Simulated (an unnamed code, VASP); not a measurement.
**Two plane-wave programs on ZnSe**

```
Zn Se
1.0
     0.00000    2.78376    2.78376
     2.78376    0.00000    2.78376
     2.78376    2.78376    0.00000
Zn Se
1 1
Direct
  0.00000 0.00000 0.00000
  0.75000 0.75000 0.75000
```

Alike in both runs: task single point; functional LDA; k mesh 8 × 8 × 8; no spin polarisation.

|  | VASP | unnamed code |
| --- | --- | --- |
| version | VASP 6.6.1 | unnamed code |
| potentials or method | VASP PAW LDA potentials, release 64 (Zn, Se) | PAW with the unnamed code's default frozen-core files, scalar-relativistic |
| plane-wave cutoff (eV) | 520 | 420 |
| occupations | gaussian, width 0.01 eV | fixed |
| valence electrons in the cell | 18 | 28 |

|  | VASP | unnamed code | unnamed code less VASP |
| --- | --- | --- | --- |
| gap on the k mesh at the Fermi level (eV) | 1.29 | 1.25 | -0.040 |
| pressure (GPa) | 0.4 | 0.0 | -0.37 |

LDA's correlation is that of Perdew and Zunger in VASP and of Perdew and Wang (1992) in the unnamed code. VASP's potentials hold 18 valence electrons a cell and the unnamed code's 28, so a difference there can come from the potentials and not from the codes.

Cost of the runs:

|  | VASP | unnamed code |
| --- | --- | --- |
| wall time | not given | 53 s |
| run on | 1 core | 1 thread |
| processor | Intel Xeon 6975P-C (Granite Rapids) | Arm Neoverse V1 |
| launch command | `mpirun -np 1 vasp_std > vasp.out` | `dft run input.yaml --threads 1 --pin off --max-ram 3072MiB --backend cpu --events-out ev --progress --plain --runs-dir out` |

Each run was timed once on a host shared with other jobs, which can slow it. A time includes anything else that the run computed. The unnamed code was a development build.
